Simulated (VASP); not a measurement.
# Al4NF (P4/mmm) in VASP: a series of runs

Al4NF is run at these levels: PBE; tasks: single point, relaxation of cell and atoms.

Everything below comes from runs of VASP 6.6.1. Logs are shortened: lines on timing, memory, paths and dates and some standing lists are left out, and cuts for length are marked.

### 1 The cell of the first run

It takes space group P4/mmm (No. 123, tetragonal). Conventional cell: a = 4.005 Å, b = 4.005 Å, c = 8.039 Å, α = 90.00°, β = 90.00°, γ = 90.00°. Within 2.7 Å of Al (site symmetry mmm) lie 2 F at 2.00 Å. Within 3.5 Å of Al (site symmetry 4mm) lie 5 Al at 2.54 to 3.40 Å and 1 F at 2.75 Å and 4 N at 3.10 Å. Within 4.1 Å of N (site symmetry 4/mmm) lie 8 Al at 3.10 Å and 4 N at 4.00 Å. F (site symmetry 4/mmm) has 6 Al at 2.00 to 2.75 Å within 2.8 Å.

The cell was generated, and may not be a known phase.

### 2 Single point, PBE, collinear spin, ferromagnetic start

Contents of INCAR:

```
PREC = Accurate
ENCUT = 520
EDIFF = 1E-6
ISMEAR = 0
SIGMA = 0.1
LREAL = False
LASPH = True
NELM = 150
ALGO = Normal
ISIF = 2
LWAVE = False
LCHARG = False
ISPIN = 2
MAGMOM = 0 0 0 0 1 1
LORBIT = 11
GGA = PE
NBANDS = 25
```

Contents of KPOINTS:

```
Automatic mesh
0
Gamma
  6 6 4
```

Contents of POSCAR:

```
Al4NF
1.0
    4.0045266585      0.0000000000      0.0000000000
    0.0000000000      4.0045266585      0.0000000000
    0.0000000000      0.0000000000      8.0392767449
Al N F
4 1 1
Direct
    0.5000000000      0.0000000000      0.0000000000
    0.0000000000      0.5000000000      0.0000000000
    0.0000000000      0.0000000000      0.3421661478
    0.0000000000      0.0000000000      0.6578338522
    0.5000000000      0.5000000000      0.5000000000
    0.0000000000      0.0000000000      0.0000000000
```

Potentials or basis: VASP PAW PBE potentials, release 64 (Al, N, F).

Launch:

```bash
> cat potpaw_PBE.64/Al/POTCAR potpaw_PBE.64/N/POTCAR potpaw_PBE.64/F/POTCAR > POTCAR
> mpirun -np 1 vasp_std > vasp.out
```

OUTCAR:

```text
PREC = Accurate
   ENCUT = 520
   EDIFF = 1E-6
   ISMEAR = 0
   LREAL = False
   LASPH = True
   NELM = 150
   ISIF = 2
   ISPIN = 2
   LORBIT = 11
   GGA = PE

 ion  position               nearest neighbor table
   1  0.500  0.000  0.000-   6 2.00   6 2.00   2 2.83   2 2.83   2 2.83   2 2.83
   2  0.000  0.500  0.000-   6 2.00   6 2.00   1 2.83   1 2.83   1 2.83   1 2.83
   3  0.000  0.000  0.342-   4 2.54
   4  0.000  0.000  0.658-   3 2.54
   5  0.500  0.500  0.500-
   6  0.000  0.000  0.000-   1 2.00   2 2.00   2 2.00   1 2.00

  LATTYP: Found a simple tetragonal cell.
 ALAT       =     4.0045266585
 C/A-ratio  =     2.0075473159

  Lattice vectors:

 A1 = (   4.0045266585,   0.0000000000,   0.0000000000)
 A2 = (   0.0000000000,   4.0045266585,   0.0000000000)
 A3 = (   0.0000000000,   0.0000000000,   8.0392767449)

Analysis of symmetry for initial positions (statically):
=====================================================================
 Subroutine PRICEL returns:
 Original cell was already a primitive cell.

 Routine SETGRP: Setting up the symmetry group for a
 simple tetragonal supercell.

 Subroutine GETGRP returns: Found 16 space group operations
 (whereof 16 operations were pure point group operations)
 out of a pool of 16 trial point group operations.

The static configuration has the point symmetry D_4h.

Analysis of symmetry for dynamics (positions and initial velocities):
=====================================================================
 Subroutine PRICEL returns:
 Original cell was already a primitive cell.

 Routine SETGRP: Setting up the symmetry group for a
 simple tetragonal supercell.

 Subroutine GETGRP returns: Found 16 space group operations
 (whereof 16 operations were pure point group operations)
 out of a pool of 16 trial point group operations.

The dynamic configuration has the point symmetry D_4h.

Analysis of structural, dynamic, and magnetic symmetry:
=====================================================================
 Subroutine PRICEL returns:
 Original cell was already a primitive cell.

 Routine SETGRP: Setting up the symmetry group for a
 simple tetragonal supercell.

 Subroutine GETGRP returns: Found 16 space group operations
 (whereof 16 operations were pure point group operations)
 out of a pool of 16 trial point group operations.

The overall configuration has the point symmetry D_4h.

 Subroutine INISYM returns: Found 16 space group operations
 (whereof 16 operations are pure point group operations),
 and found     1 'primitive' translations
[... 140 lines left out ...]
   NGX = 15   NGY = 15   NGZ = 29

 number of electron      23.9999985 magnetization      -0.0000094

 number of electron      23.9999985 magnetization       0.0001135

 Free energy of the ion-electron system (eV)
  ---------------------------------------------------
  ext. energy  EPLUGINS =         0.00000000
  ---------------------------------------------------
  free energy    TOTEN  =       -18.96050415 eV

  energy without entropy =      -18.93739670  energy(sigma->0) =      -18.94895042

 E-fermi :   3.0656     XC(G=0):  -8.5882

 val. band max:        3.0456076266   @ k =   0.1667   0.1667   0.2500
 cond. band min:       3.0891845751   @ k =   0.3333   0.1667   0.5000
 fundamental gap:      0.0435769485
 Fermi energy:         3.0656459253

 spin component 1

 k-point     1 :       0.0000    0.0000    0.0000
  band No.  band energies     occupation
      1     -24.5801      1.00000
      2      -8.7179      1.00000
      3      -7.0131      1.00000
      4      -7.0131      1.00000
      5      -5.9070      1.00000
      6      -3.5361      1.00000
[... 637 lines left out ...]
     23      10.7309      0.00000
     24      10.7452      0.00000

 [... further k-points ...]

 spin component 2

 k-point     1 :       0.0000    0.0000    0.0000
  band No.  band energies     occupation
      1     -24.5801      1.00000
      2      -8.7177      1.00000
      3      -7.0131      1.00000
      4      -7.0131      1.00000
      5      -5.9070      1.00000
      6      -3.5362      1.00000
[... 637 lines left out ...]
     23      10.7308      0.00000
     24      10.7452      0.00000

 [... further k-points ...]

 [bands above 24 left out]

------------------------ aborting loop because EDIFF is reached ----------------------------------------

  FORCE on cell =-STRESS in cart. coord.  units (eV):
  Direction    XX          YY          ZZ          XY          YZ          ZX
  --------------------------------------------------------------------------------------
  -------------------------------------------------------------------------------------
  Total       -1.9735389     -1.9735389      0.1674964      0.0000000      0.0000000     -0.0000000
  in kB      -24.5265759    -24.5265759      2.0815974      0.0000000      0.0000000     -0.0000000
  external PRESSURE =     -15.6571848 kB  Pullay stress =       0.0000000 kB

 VOLUME and BASIS-vectors are now :
 -----------------------------------------------------------------------------
  energy-cutoff  :      520.00
  volume of cell :      128.92
      direct lattice vectors                 reciprocal lattice vectors
     4.004526658  0.000000000  0.000000000     0.249717404  0.000000000  0.000000000
     0.000000000  4.004526658  0.000000000     0.000000000  0.249717404  0.000000000
     0.000000000  0.000000000  8.039276745     0.000000000  0.000000000  0.124389299

 POSITION                                       TOTAL-FORCE (eV/Angst)
 -----------------------------------------------------------------------------------
      2.00226      0.00000      0.00000         0.000000     -0.000000      0.000000
      0.00000      2.00226      0.00000         0.000000     -0.000000      0.000000
      0.00000      0.00000      2.75077         0.000000     -0.000000      0.258308
      0.00000      0.00000      5.28851         0.000000      0.000000     -0.258308
      2.00226      2.00226      4.01964         0.000000     -0.000000      0.000000
      0.00000      0.00000      0.00000         0.000000     -0.000000      0.000000
 -----------------------------------------------------------------------------------
    total drift:                                0.000000      0.000000      0.000000

  FREE ENERGIE OF THE ION-ELECTRON SYSTEM (eV)
  ---------------------------------------------------
  free  energy   TOTEN  =       -18.9605041481 eV

  energy  without entropy=      -18.9373967007  energy(sigma->0) =      -18.94895042

 total charge

# of ion       s       p       d       tot
------------------------------------------
    1        0.507   0.228   0.000   0.735
    2        0.507   0.228   0.000   0.735
    3        0.529   0.176   0.000   0.705
    4        0.529   0.176   0.000   0.705
    5        1.342   1.965   0.000   3.307
    6        1.774   4.418   0.000   6.192
--------------------------------------------------
tot          5.190   7.191   0.000  12.380

 magnetization (x)

# of ion       s       p       d       tot
------------------------------------------
    1       -0.000   0.000   0.000  -0.000
    2       -0.000   0.000   0.000  -0.000
    3        0.000   0.000   0.000   0.000
    4        0.000   0.000   0.000   0.000
    5        0.000   0.000   0.000   0.000
    6        0.000   0.000   0.000   0.000
--------------------------------------------------
tot         -0.000   0.000   0.000   0.000
```

OSZICAR:

```text
N       E                     dE             d eps       ncg     rms          rms(c)
DAV:   1     0.717408529707E+02    0.71741E+02   -0.87340E+03  3000   0.772E+02
DAV:   2    -0.133572067288E+02   -0.85098E+02   -0.78878E+02  3854   0.143E+02
DAV:   3    -0.215343054432E+02   -0.81771E+01   -0.80502E+01  3774   0.414E+01
[... 16 lines left out ...]
DAV:  20    -0.189606434231E+02   -0.89062E-04   -0.12635E-04  3069   0.592E-02    0.892E-02
DAV:  21    -0.189605090788E+02    0.13434E-03   -0.48947E-04  3173   0.563E-02    0.431E-02
DAV:  22    -0.189604862437E+02    0.22835E-04   -0.42405E-04  3506   0.379E-02    0.805E-03
DAV:  23    -0.189605044904E+02   -0.18247E-04   -0.27267E-05  3063   0.301E-02    0.844E-03
DAV:  24    -0.189605041481E+02    0.34233E-06   -0.48102E-06  3069   0.983E-03
   1 F= -.18960504E+02 E0= -.18948950E+02  d E =-.231074E-01  mag=    -0.0008
```

stdout:

```text
POSCAR found type information on POSCAR AlN F
 POSCAR found :  3 types and       6 ions
 scaLAPACK will be used
 LDA part: xc-table for (Slater+PW92), standard interpolation
 POSCAR, INCAR and KPOINTS ok, starting setup
 FFT: planning ... GRIDC
 FFT: planning ... GRID_SOFT
 FFT: planning ... GRID
 WAVECAR not read
 entering main loop
```

Wall time 2.3 min (1 thread of AMD EPYC 9R45 (Zen 5), shared host); peak memory 0.31 GiB.

Results:

| Quantity | Value |
| --- | --- |
| Free energy | -18.9605 eV |
| Pressure | -1.6 GPa |
| Largest force | 0.258 eV/Å |
| Band gap on the k mesh | zero (filled and empty bands overlap) |
| Net moment | 0.00 μB per cell |
| Valence electrons inside the program's atomic spheres | Al 0.73, 0.70 (each value once); N 3.31; F 6.19 |

Forces in eV/Å, atoms in the order of the input:
```
Al   0.000  0.000  0.000
Al   0.000  0.000  0.000
Al   0.000  0.000  0.258
Al   0.000  0.000 -0.258
N    0.000  0.000  0.000
F    0.000  0.000  0.000
```

Stress tensor (GPa, compression positive):
```
-2.45  0.00  0.00
 0.00 -2.45  0.00
 0.00  0.00  0.21
```

Levels at points of the mesh, in eV from the Fermi level:
Spin up:
```csv
k point,band 10,band 11,band 12,band 13,band 14,band 15
"(0.00, 0.00, 0.00)",-0.65,0.11,0.69,0.83,2.49,2.49
"(0.50, 0.00, 0.00)",-1.76,-0.21,0.55,0.60,0.89,2.04
"(0.50, 0.50, 0.00)",-0.90,-0.88,-0.88,-0.47,-0.08,-0.08
"(0.00, 0.00, 0.50)",-0.65,-0.65,0.53,0.71,2.42,2.42
"(0.50, 0.00, 0.50)",-0.78,-0.64,-0.22,-0.20,1.09,2.02
"(0.50, 0.50, 0.50)",-1.78,-1.36,-1.36,-0.32,0.71,0.71
```
Spin down:
```csv
k point,band 10,band 11,band 12,band 13,band 14,band 15
"(0.00, 0.00, 0.00)",-0.65,0.11,0.69,0.83,2.49,2.49
"(0.50, 0.00, 0.00)",-1.76,-0.21,0.55,0.60,0.89,2.04
"(0.50, 0.50, 0.00)",-0.90,-0.88,-0.88,-0.47,-0.08,-0.08
"(0.00, 0.00, 0.50)",-0.65,-0.65,0.53,0.71,2.42,2.42
"(0.50, 0.00, 0.50)",-0.78,-0.64,-0.22,-0.20,1.09,2.02
"(0.50, 0.50, 0.50)",-1.78,-1.36,-1.36,-0.32,0.71,0.71
```

### 3 Relaxation of cell and atoms, PBE, collinear spin, ferromagnetic start

This run uses another cell than the first one, of 12.74 Å³/atom.

Contents of INCAR:

```
PREC = Accurate
ENCUT = 600
EDIFF = 1E-6
ISMEAR = 0
SIGMA = 0.1
LREAL = False
LASPH = True
NELM = 150
ALGO = Normal
ISIF = 3
LWAVE = False
LCHARG = False
ISPIN = 2
MAGMOM = 0 0 0 0 1 1
LORBIT = 11
GGA = PE
IBRION = 2
NSW = 90
EDIFFG = -0.04
```

KPOINTS is that of step 2.

Contents of POSCAR:

```
Al4NF
1.0
    3.5167715200      0.0000000000      0.0000000000
    0.0000000000      3.5167715200      0.0000000000
    0.0000000000      0.0000000000      6.1809487300
Al N F
4 1 1
Direct
    0.5000000000      0.0000000000      0.0000000000
    0.0000000000      0.5000000000      0.0000000000
    0.0000000000      0.0000000000      0.2737000000
    0.0000000000      0.0000000000      0.7263000000
    0.5000000000      0.5000000000      0.5000000000
    0.0000000000      0.0000000000      0.0000000000
```

Potentials or basis: VASP PAW PBE potentials, release 64 (Al, N, F).

Launch:

```bash
> cat potpaw_PBE.64/Al/POTCAR potpaw_PBE.64/N/POTCAR potpaw_PBE.64/F/POTCAR > POTCAR
> mpirun -np 1 vasp_std > vasp.out
```

OUTCAR:

```text
PREC = Accurate
   ENCUT = 600
   EDIFF = 1E-6
   ISMEAR = 0
   LREAL = False
   LASPH = True
   NELM = 150
   ISIF = 3
   ISPIN = 2
   LORBIT = 11
   GGA = PE
   IBRION = 2
   NSW = 90
   EDIFFG = -0.04

 ion  position               nearest neighbor table
   1  0.500  0.000  0.000-   6 1.76   6 1.76   3 2.44   3 2.44   4 2.44   4 2.44   2 2.49   2 2.49
                             2 2.49   2 2.49
   2  0.000  0.500  0.000-   6 1.76   6 1.76   3 2.44   3 2.44   4 2.44   4 2.44   1 2.49   1 2.49
                             1 2.49   1 2.49
   3  0.000  0.000  0.274-   6 1.69   2 2.44   1 2.44   2 2.44   1 2.44   4 2.80
   4  0.000  0.000  0.726-   6 1.69   2 2.44   1 2.44   2 2.44   1 2.44   3 2.80
   5  0.500  0.500  0.500-
   6  0.000  0.000  0.000-   3 1.69   4 1.69   1 1.76   2 1.76   2 1.76   1 1.76

  LATTYP: Found a simple tetragonal cell.
 ALAT       =     3.5167715200
 C/A-ratio  =     1.7575633489

  Lattice vectors:

 A1 = (   3.5167715200,   0.0000000000,   0.0000000000)
 A2 = (   0.0000000000,   3.5167715200,   0.0000000000)
 A3 = (   0.0000000000,   0.0000000000,   6.1809487300)

Analysis of symmetry for initial positions (statically):
=====================================================================
 Subroutine PRICEL returns:
 Original cell was already a primitive cell.

 Routine SETGRP: Setting up the symmetry group for a
 simple tetragonal supercell.

 Subroutine GETGRP returns: Found 16 space group operations
 (whereof 16 operations were pure point group operations)
 out of a pool of 16 trial point group operations.

[... 1285 lines left out ...]

 number of electron      23.9999994 magnetization      -0.0005740

 number of electron      23.9999994 magnetization       0.0003531
[... 79 lines left out ...]
--------------------------------------- Ionic step       12  -------------------------------------------

 number of electron      24.0000003 magnetization       0.0001861

 Free energy of the ion-electron system (eV)
  ---------------------------------------------------
  ext. energy  EPLUGINS =         0.00000000
  ---------------------------------------------------
  free energy    TOTEN  =       -18.89608806 eV

  energy without entropy =      -18.87222307  energy(sigma->0) =      -18.88415557

 E-fermi :   3.8078     XC(G=0):  -8.9075

 val. band max:        3.7873474035   @ k =   0.1667   0.1667   0.2500
 cond. band min:       3.8629545455   @ k =   0.5000   0.1667   0.2500
 fundamental gap:      0.0756071420
 Fermi energy:         3.8078363933

 spin component 1

 k-point     1 :       0.0000    0.0000    0.0000
  band No.  band energies     occupation
      1     -24.9129      1.00000
      2      -8.2481      1.00000
      3      -7.3355      1.00000
      4      -7.3355      1.00000
      5      -6.0330      1.00000
      6      -3.1403      1.00000
[... 988 lines left out ...]
  FREE ENERGIE OF THE ION-ELECTRON SYSTEM (eV)
  ---------------------------------------------------
  free  energy   TOTEN  =       -18.8960880624 eV

  energy  without entropy=      -18.8722230726  energy(sigma->0) =      -18.88415557

 reached required accuracy - stopping structural energy minimisation

 total charge

# of ion       s       p       d       tot
------------------------------------------
    1        0.483   0.266   0.000   0.749
    2        0.483   0.266   0.000   0.749
    3        0.513   0.195   0.000   0.708
    4        0.513   0.195   0.000   0.708
    5        1.346   1.963   0.000   3.309
    6        1.798   4.462   0.000   6.260
--------------------------------------------------
tot          5.138   7.346   0.000  12.484

 magnetization (x)

# of ion       s       p       d       tot
------------------------------------------
    1        0.000   0.000   0.000   0.000
    2        0.000   0.000   0.000   0.000
    3        0.000  -0.000   0.000   0.000
    4        0.000  -0.000   0.000   0.000
    5        0.000   0.000   0.000   0.000
    6       -0.000   0.000   0.000   0.000
--------------------------------------------------
tot          0.000   0.000   0.000   0.000
```

Run time: 8 min. Hardware: 1 thread of AMD EPYC 9R45 (Zen 5), shared host; peak memory 0.24 GiB.

Results:

| Property | Result |
| --- | --- |
| Free energy | -18.8961 eV |
| Relaxed volume | 19.68 Å³/atom |
| Relaxed cell | a = 3.858 Å, b = 3.858 Å, c = 7.935 Å, α = 90.00°, β = 90.00°, γ = 90.00° |
| Space group after relaxing (to 0.1 Å) | P4/mmm (No. 123) |
| Energy gained by relaxing | 1439.9 meV/atom |
| Ionic steps | 12 |
| Pressure after relaxing | 0.1 GPa |
| Largest force after relaxing | 0.006 eV/Å |
| Band gap on the k mesh | zero (filled and empty bands overlap) |
| Net moment | 0.00 μB per cell |
| Valence electrons inside the program's atomic spheres | Al 0.75, 0.71 (each value once); N 3.31; F 6.26 |

Forces on the atoms (eV/Å):
```
Al   0.000  0.000  0.000
Al   0.000  0.000  0.000
Al   0.000  0.000  0.006
Al   0.000  0.000 -0.006
N    0.000  0.000  0.000
F    0.000  0.000  0.000
```

Step by step:
```tsv
step	energy change (eV)	largest force (eV/Å)	pressure (GPa)	volume (Å³)
1	0.0000	11.5325	59.94	76.44
2	-7.5590	3.9173	-2.83	142.00
3	-8.3933	0.2923	1.82	114.67
4	-8.4060	0.7897	0.84	118.36
5	-8.4074	0.6596	1.08	117.40
6	-8.5620	0.4339	-0.21	119.62
7	-8.5699	0.6707	-0.59	120.33
8	-8.6140	0.4804	-0.46	119.59
9	-8.6342	0.2556	-0.30	118.75
10	-8.6347	0.2185	-0.25	118.61
11	-8.6390	0.0510	0.16	117.95
12	-8.6393	0.0063	0.08	118.09
```

Final structure:
```
CELL_PARAMETERS angstrom
3.85778 0.00000 0.00000
0.00000 3.85778 0.00000
0.00000 0.00000 7.93452
ATOMIC_POSITIONS crystal
Al 0.50000 0.00000 0.00000
Al 0.00000 0.50000 0.00000
Al 0.00000 0.00000 0.34451
Al 0.00000 0.00000 0.65549
N 0.50000 0.50000 0.50000
F 0.00000 0.00000 0.00000
```

Levels at points of the mesh, in eV from the Fermi level:
Spin up:
```tsv
k point	band 10	band 11	band 12	band 13	band 14	band 15
(0.00, 0.00, 0.00)	-0.83	-0.03	0.65	1.12	2.64	2.64
(0.50, 0.00, 0.00)	-2.09	-0.34	0.42	0.74	0.84	1.96
(0.50, 0.50, 0.00)	-0.91	-0.91	-0.72	-0.62	-0.23	-0.23
(0.00, 0.00, 0.50)	-0.83	-0.83	0.58	1.15	2.56	2.56
(0.50, 0.00, 0.50)	-1.02	-0.48	-0.38	-0.34	1.26	1.94
(0.50, 0.50, 0.50)	-1.64	-1.37	-1.37	-0.46	0.58	0.58
```
Spin down:
```tsv
k point	band 9	band 10	band 11	band 12	band 13	band 14	band 15	band 16
(0.00, 0.00, 0.00)	-0.83	-0.83	-0.02	0.65	1.12	2.64	2.64	2.76
(0.50, 0.00, 0.00)	-2.32	-2.09	-0.34	0.42	0.74	0.84	1.96	2.23
(0.50, 0.50, 0.00)	-2.67	-0.91	-0.91	-0.72	-0.62	-0.23	-0.23	0.29
(0.00, 0.00, 0.50)	-1.29	-0.83	-0.83	0.58	1.15	2.56	2.56	4.16
(0.50, 0.00, 0.50)	-1.36	-1.02	-0.48	-0.38	-0.34	1.26	1.94	2.68
(0.50, 0.50, 0.50)	-2.62	-1.64	-1.37	-1.37	-0.46	0.58	0.58	1.76
```

Caveat: the volume moved by over 15 % at a fixed basis, so the end points are rough.

The gap in the log of VASP goes by the Fermi energy; the results here count the filled bands.